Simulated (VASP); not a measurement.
# WSe2 in VASP: single point with LDA

Aim: the single point of WSe2 with LDA.

All numbers are computed with VASP 6.6.1; they aren't measurements. Logs are shortened: lines on timing, memory, paths and dates and some standing lists are left out, and cuts for length are marked.

## 1. The cell of the first run

The cell holds a slab with vacuum, 3 atoms: a = 3.200 Å, b = 3.200 Å, c = 21.360 Å, α = 90.00°, β = 90.00°, γ = 120.00°.

## 2. Single point, LDA

Input file INCAR:

```
  PREC = Accurate
  ENCUT = 400
  EDIFF = 1E-6
  ISMEAR = 0
  SIGMA = 0.04
  LREAL = False
  LASPH = True
  NELM = 120
  ALGO = Normal
  ISIF = 2
  LWAVE = False
  LCHARG = True
  LDIPOL = True
  IDIPOL = 3
  DIPOL = 0.5 0.5 0.427
  GGA = CA
  LELF = True
  LVHAR = True
  LVACPOTAV = True
  NBANDS = 20
  GGA_COMPAT = False
  NELMDL = -8
```

Input file KPOINTS:

```
regular mesh
0
Gamma
  12 12 1
```

Input file POSCAR:

```
WSe2
1.0
    3.2004892988      0.0000000000      0.0000000000
   -1.6002446494      2.7717050373      0.0000000000
    0.0000000000      0.0000000000     21.3600000000
Se W
2 1
Direct
    0.6666666667      0.3333333333      0.3481296528
    0.6666666667      0.3333333333      0.5058146738
    0.3333333333      0.6666666667      0.4269632111
```

Potentials or basis: VASP PAW LDA potentials, release 64 (Se, W_sv).

Command:

```sh
$ cat potpaw_LDA.64/Se/POTCAR potpaw_LDA.64/W_sv/POTCAR > POTCAR
$ mpirun -np 1 vasp_std > vasp.out
```

OUTCAR:

```text
PREC = Accurate
   ENCUT = 400
   EDIFF = 1E-6
   ISMEAR = 0
   LREAL = False
   LASPH = True
   NELM = 120
   ISIF = 2
   GGA = CA
   NELMDL = -8

 ion  position               nearest neighbor table
   1  0.667  0.333  0.348-   3 2.50   3 2.50   3 2.50
   2  0.667  0.333  0.506-   3 2.50   3 2.50   3 2.50
   3  0.333  0.667  0.427-   1 2.50   1 2.50   1 2.50   2 2.50   2 2.50   2 2.50

  LATTYP: Found a hexagonal cell.
 ALAT       =     3.2004892988
 C/A-ratio  =     6.6739795093

  Lattice vectors:

 A1 = (   3.2004892988,   0.0000000000,   0.0000000000)
 A2 = (  -1.6002446494,   2.7717050373,   0.0000000000)
 A3 = (   0.0000000000,   0.0000000000,  21.3600000000)

Analysis of symmetry for initial positions (statically):
=====================================================================
 Subroutine PRICEL returns:
 Original cell was already a primitive cell.

 Routine SETGRP: Setting up the symmetry group for a
 hexagonal supercell.

 Subroutine GETGRP returns: Found  6 space group operations
 (whereof  6 operations were pure point group operations)
 out of a pool of 24 trial point group operations.

The static configuration has the point symmetry C_3v.

Analysis of symmetry for dynamics (positions and initial velocities):
=====================================================================
 Subroutine PRICEL returns:
 Original cell was already a primitive cell.

 Routine SETGRP: Setting up the symmetry group for a
 hexagonal supercell.

 Subroutine GETGRP returns: Found  6 space group operations
 (whereof  6 operations were pure point group operations)
 out of a pool of 24 trial point group operations.

The dynamic configuration has the point symmetry C_3v.

 Subroutine INISYM returns: Found  6 space group operations
 (whereof  6 operations are pure point group operations),
 and found     1 'primitive' translations

----------------------------------------------------------------------------------------

                                     Primitive cell

  volume of cell :     189.4806

  direct lattice vectors                    reciprocal lattice vectors
     3.200489299  0.000000000  0.000000000     0.312452224  0.180394376  0.000000000
    -1.600244649  2.771705037  0.000000000     0.000000000  0.360788752  0.000000000
     0.000000000  0.000000000 21.360000000     0.000000000  0.000000000  0.046816479

  length of vectors
     3.200489299  3.200489299 21.360000000     0.360788752  0.360788752  0.046816479

  position of ions in fractional coordinates (direct lattice)
     0.666666667  0.333333333  0.348129653
     0.666666667  0.333333333  0.505814674
     0.333333333  0.666666667  0.426963211

  ion indices of the primitive-cell ions
   primitive index   ion index
                 1           1
                 2           2
                 3           3

----------------------------------------------------------------------------------------

 KPOINTS: regular mesh

Automatic generation of k-mesh.
 Grid dimensions read from file:
 generate k-points for:   12   12    1

 Generating k-lattice:

  Cartesian coordinates                     Fractional coordinates (reciprocal lattice)
     0.026037685  0.015032865  0.000000000     0.083333333 -0.000000000  0.000000000
     0.000000000  0.030065729  0.000000000     0.000000000  0.083333333  0.000000000
     0.000000000  0.000000000  0.046816479     0.000000000  0.000000000  1.000000000

  Length of vectors
     0.030065729  0.030065729  0.046816479

  Shift w.r.t. Gamma in fractional coordinates (k-lattice)
     0.000000000  0.000000000  0.000000000

 Subroutine IBZKPT returns following result:
 ===========================================

 Found     19 irreducible k-points:

 Following reciprocal coordinates:
            Coordinates               Weight
  0.000000  0.000000  0.000000      1.000000
  0.083333  0.000000  0.000000      6.000000
  0.166667  0.000000  0.000000      6.000000
  0.250000  0.000000  0.000000      6.000000
  0.333333  0.000000  0.000000      6.000000
  0.416667  0.000000  0.000000      6.000000
[... 11 lines left out ...]
  0.333333  0.250000  0.000000     12.000000
  0.333333  0.333333  0.000000      2.000000
   k-points           NKPTS =     19   k-points in BZ     NKDIM =     19   number of bands    NBANDS=     20
   number of dos      NEDOS =    301   number of ions     NIONS =      3
   total plane-waves  NPLWV =  80640
   dimension x,y,z NGX =    24 NGY =   24 NGZ =  140
   dimension x,y,z NGXF=    48 NGYF=   48 NGZF=  280
   ions per type =               2   1
   NGX,Y,Z   is equivalent  to a cutoff of  12.47, 12.47, 10.90 a.u.
   NGXF,Y,Z  is equivalent  to a cutoff of  24.93, 24.93, 21.79 a.u.
 SYSTEM =  unknown system
   PREC   = accura    normal or accurate (medium, high low for compatibility)
   ISTART =      0    job   : 0-new  1-cont  2-samecut
   ICHARG =      2    charge: 1-file 2-atom 10-const
   ISPIN  =      1    spin polarized calculation?
   LNONCOLLINEAR =      F non collinear calculations
   LSORBIT =      F    spin-orbit coupling
   LASPH  =      T    aspherical Exc in radial PAW
   ENCUT  =  400.0 eV  29.40 Ry    5.42 a.u.   5.22  5.22 34.83*2*pi/ulx,y,z
   NELM   =    120;   NELMIN=  2; NELMDL= -8     # of ELM steps
   EDIFF  = 0.1E-05   stopping-criterion for ELM
   LREAL  =      F    real-space projection
   EDIFFG = 0.1E-04   stopping-criterion for IOM
   NSW    =      0    number of steps for IOM
   IBRION =     -1    ionic relax: 0-MD 1-quasi-New 2-CG
   NFREE  =      0    steps in history (QN), initial steepest desc. (CG)
   ISIF   =      2    stress and relaxation
   ISYM   =      2    0-nonsym 1-usesym 2-fastsym
   POTIM  = 0.5000    time-step for ionic-motion
   TEBEG  =    0.0;   TEEND  =   0.0 temperature during run
   PSTRESS=    0.0 pullay stress
   NELECT =      26.0000    total number of electrons
   NUPDOWN=      -1.0000    fix difference up-down
   EMIN   =  10.00;   EMAX   =-10.00  energy-range for DOS
   EFERMI =   0.00;   METHOD = LEGACY
   ISMEAR =     0;   SIGMA  =   0.04  broadening in eV -4-tet -1-fermi 0-gaus
   EFERMI_NEDOS =   21; number of points for ismear=-14 and -15
   IALGO  =     38    algorithm
   IMIX   =      4    mixing-type and parameters
     AMIX     =   0.40;   BMIX     =  1.00
     AMIX_MAG =   1.60;   BMIX_MAG =  1.00
  volume/ion in A,a.u.               =      63.16       426.23
  Fermi-wavevector in a.u.,A,eV,Ry     =   0.844393  1.595671  9.700938  0.712999
  Thomas-Fermi vector in A             =   1.959413
   LORBIT       =      0    0 simple, 1 ext, 2 COOP (PROOUT), +10 PAW based schemes
   GGA     = CA    functional components
   LHFCALC =     F    Hartree Fock is set to
   AEXX    =    0.0000 exact exchange contribution
   IVDW    =     0    specifies the selected vdW correction
   LEPSILON=     F    determine dielectric tensor
   LRPA    =     F    only Hartree local field effects (RPA)
 non-spin polarized calculation
 Gauss-broadening in eV      SIGMA  =   0.04
  energy-cutoff  :      400.00
  volume of cell :      189.48
 maximum number of plane-waves:      3472
 NGX is ok and might be reduce to    24
   NGX = 11   NGY = 11   NGZ = 69

 dipolmoment           0.000000      0.000000      0.000010 electrons x Angstroem

 number of electron      26.0000008 magnetization

 dipolmoment           0.000000      0.000000     -0.000025 electrons x Angstroem

 Free energy of the ion-electron system (eV)
  ---------------------------------------------------
  ext. energy  EPLUGINS =         0.00000000
  ---------------------------------------------------
  free energy    TOTEN  =       -24.10029011 eV

  energy without entropy =      -24.10029011  energy(sigma->0) =      -24.10029011

 E-fermi :  -1.4879     XC(G=0):  -3.9514

 val. band max:       -1.7168458154   @ k =   0.3333   0.3333   0.0000
 cond. band min:      -0.1096237446   @ k =   0.1667   0.1667   0.0000
 fundamental gap:      1.6072220708
 Fermi energy:        -1.4879309221

 k-point     1 :       0.0000    0.0000    0.0000
  band No.  band energies     occupation
      1     -75.1439      2.00000
      2     -39.7313      2.00000
      3     -39.4976      2.00000
      4     -39.4976      2.00000
      5     -16.8320      2.00000
      6     -15.5217      2.00000
[... 12 lines left out ...]
     19       3.2121      0.00000
     20       3.7003      0.00000

 k-point     2 :       0.0833    0.0000    0.0000
  band No.  band energies     occupation
      1     -75.1428      2.00000
      2     -39.7271      2.00000
      3     -39.5196      2.00000
      4     -39.5027      2.00000
      5     -16.7143      2.00000
      6     -15.4615      2.00000
[... 12 lines left out ...]
     19       3.3623      0.00000
     20       3.9188      0.00000

 k-point     3 :       0.1667    0.0000    0.0000
  band No.  band energies     occupation
      1     -75.1399      2.00000
      2     -39.7154      2.00000
      3     -39.5792      2.00000
      4     -39.5166      2.00000
      5     -16.3760      2.00000
      6     -15.2886      2.00000
[... 12 lines left out ...]
     19       3.7810      0.00000
     20       4.3593      0.00000

 k-point     4 :       0.2500    0.0000    0.0000
  band No.  band energies     occupation
      1     -75.1358      2.00000
      2     -39.6995      2.00000
      3     -39.6596      2.00000
      4     -39.5355      2.00000
      5     -15.8630      2.00000
      6     -15.0291      2.00000
[... 314 lines left out ...]
 k-point    18 :       0.3333    0.2500    0.0000
  band No.  band energies     occupation
      1     -75.1263      2.00000
      2     -39.7620      2.00000
      3     -39.6660      2.00000
      4     -39.6617      2.00000
      5     -14.2694      2.00000
      6     -14.2330      2.00000
[... 12 lines left out ...]
     19       5.6673      0.00000
     20       6.7751      0.00000

 k-point    19 :       0.3333    0.3333    0.0000
  band No.  band energies     occupation
      1     -75.1257      2.00000
      2     -39.7363      2.00000
      3     -39.7051      2.00000
      4     -39.6596      2.00000
      5     -14.1742      2.00000
      6     -14.1611      2.00000
[... 12 lines left out ...]
     19       5.0815      0.00000
     20       6.9774      0.00000

------------------------ aborting loop because EDIFF is reached ----------------------------------------

  FORCE on cell =-STRESS in cart. coord.  units (eV):
  Direction    XX          YY          ZZ          XY          YZ          ZX
  --------------------------------------------------------------------------------------
  -------------------------------------------------------------------------------------
  Total        1.5791010      1.5791010      0.2898650      0.0000000      0.0000000      0.0000000
  in kB       13.3522930     13.3522930      2.4509907      0.0000000      0.0000000      0.0000000
  external PRESSURE =       9.7185256 kB  Pullay stress =       0.0000000 kB

 VOLUME and BASIS-vectors are now :
 -----------------------------------------------------------------------------
  energy-cutoff  :      400.00
  volume of cell :      189.48
      direct lattice vectors                 reciprocal lattice vectors
     3.200489299  0.000000000  0.000000000     0.312452224  0.180394376  0.000000000
    -1.600244649  2.771705037  0.000000000     0.000000000  0.360788752  0.000000000
     0.000000000  0.000000000 21.360000000     0.000000000  0.000000000  0.046816479

 POSITION                                       TOTAL-FORCE (eV/Angst)
 -----------------------------------------------------------------------------------
      1.60024      0.92390      7.43605        -0.000000      0.000000     -0.096803
      1.60024      0.92390     10.80420        -0.000000      0.000000      0.090765
     -0.00000      1.84780      9.11993         0.000000     -0.000000      0.006038
 -----------------------------------------------------------------------------------
    total drift:                               -0.000000      0.000000     -0.000374

  FREE ENERGIE OF THE ION-ELECTRON SYSTEM (eV)
  ---------------------------------------------------
  free  energy   TOTEN  =       -24.1002901118 eV

  energy  without entropy=      -24.1002901118  energy(sigma->0) =      -24.10029011

 vacuum level on the upper side and lower side of the slab         3.604         3.605
```

Run time: 77 s. Hardware: 1 thread of Intel Xeon (Emerald Rapids), shared host; peak memory 0.23 GiB.

What came out:

```
Free energy            : -24.1003 eV
Largest force          : 0.097 eV/Å
Band gap on the k mesh : 1.61 eV (least direct gap 1.96 eV)
```

Forces in eV/Å, atoms in the order of the input:
```
Se   0.000  0.000 -0.097
Se   0.000  0.000  0.091
W    0.000  0.000  0.006
```

Levels at points of the mesh, in eV from the valence-band top:
```
           k point  band 11  band 12  band 13  band 14  band 15  band 16
(0.00, 0.00, 0.00)    -1.02    -1.02    -0.63     3.28     3.28     3.45
(0.50, 0.00, 0.00)    -2.31    -1.03    -0.64     2.80     2.96     3.82
```

Caveat: spin-orbit coupling is left out, which moves the levels of the heavy elements.
